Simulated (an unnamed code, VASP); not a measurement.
One calculation of CoO, two programs

```
CELL_PARAMETERS angstrom
2.57246 0.00000 0.00000
0.00000 2.57246 0.00000
0.00000 0.00000 2.57246
ATOMIC_POSITIONS crystal
Co 0.00000 0.00000 0.00000
O 0.50000 0.50000 0.50000
```

Alike in both runs: task single point; functional PBEsol; k mesh 16 × 16 × 16; occupations gaussian, width 0.05 eV; collinear spin; Hubbard terms Co d U = 7.0 eV.

|  | VASP | unnamed code |
| --- | --- | --- |
| version | VASP 6.6.1 | unnamed code |
| potentials or method | VASP PAW PBE potentials, release 64 (Co_sv, O) | scalar-relativistic, plane waves, PAW |
| plane-wave cutoff (eV) | 700 | 420 |
| valence electrons in the cell | 23 | 23 |

The unnamed code gave:

```
gap on the k mesh at the Fermi level (eV)                     : 1.50
least direct gap on the mesh (eV)                             : 2.80
pressure (GPa)                                                : 17.9
net moment per atom (μB)                                      : 1.50
size of the moment on the site where the two differ most (μB) : 2.66
```

Which values does VASP return?

gap on the k mesh at the Fermi level (eV): 1.72; least direct gap on the mesh (eV): 2.98; pressure (GPa): 11.3; net moment per atom (μB): 1.50; size of the moment on the site where the two differ most (μB): 2.73.

VASP's potentials were made for PBE, not for PBEsol. Site moments also hang on the region over which each program counts them. The programs project onto different local orbitals, so the same U acts differently, and such runs can settle in different states.

Cost of the runs:

- unnamed code: 27 s of wall time on 1 thread of an Arm Neoverse V1, started by `dft run input.yaml --threads 1 --pin off --max-ram 2560MiB --backend cpu --events-out ev --progress --plain --runs-dir out`.

Each run was timed once on a host shared with other jobs, which can slow it. A time includes anything else that the run computed. The unnamed code was a development build. These times show the scale of the cost.
